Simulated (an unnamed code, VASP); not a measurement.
**One calculation of Si4Ru, two programs**

```
Si Ru
1.0
     0.00007   -3.00606    0.00368
    -6.01190    0.00016    0.00195
     0.00240    0.00868   -8.22462
Si Ru
8 2
Direct
  0.49825 0.74956 0.15429
  0.49827 0.24997 0.15427
  0.50171 0.75002 0.84573
  0.50175 0.25045 0.84572
  0.00109 0.50016 0.67641
  0.00109 0.00014 0.67669
  0.99891 0.99986 0.32332
  0.99892 0.49984 0.32358
  0.50001 0.75006 0.50000
  0.50001 0.24994 0.50000
```

Change from the starting cell: cell x2, atoms moved at random (sigma 0.05 Å) and cell strained at random (1.5 %), then relaxed without symmetry.

Alike in both runs: functional PBE; k mesh 8 × 4 × 4; occupations gaussian, width 0.2 eV; no spin polarisation.

The unnamed code relaxed the structure, and its values are those at the end. VASP's run is a single point on that final structure, the one shown.

|  | VASP | unnamed code |
| --- | --- | --- |
| version | VASP 6.6.1 | unnamed code |
| potentials or method | VASP PAW PBE potentials, release 64 (Si, Ru_pv) | scalar-relativistic, plane waves, PAW |
| plane-wave cutoff (eV) | 520 | 420 |
| valence electrons in the cell | 60 | 64 |

VASP gave:

| Property | Result |
| --- | --- |
| gap on the k mesh at the Fermi level (eV) | none |
| pressure (GPa) | -0.1 |

Problem. Estimate the unnamed code's values.

Solution. gap on the k mesh at the Fermi level (eV): none; pressure (GPa): 0.0.

A gap of «none» marks a metal or a gap that the smearing closes. With one functional, cell and mesh, what is left measures potentials, basis and numerics. VASP's potentials hold 60 valence electrons a cell and the unnamed code's 64, so a difference there can come from the potentials and not from the codes.

How long it took:

|  | unnamed code | VASP |
| --- | --- | --- |
| wall time | 5.6 min | not given |
| run on | 1 thread | 1 core |
| processor | Intel Xeon Platinum 8259CL (Skylake/Cascade Lake) | AMD EPYC 9R45 (Zen 5) |
| launch command | `dft run input.yaml --threads 1 --pin off --max-ram 2560MiB --backend cpu --events-out ev --progress --plain --runs-dir out` | `mpirun -np 1 vasp_std > vasp.out` |

Each run was timed once on a shared host, so it is rough. The unnamed code's time covers its whole relaxation, of 7 steps. The unnamed code was a development build.
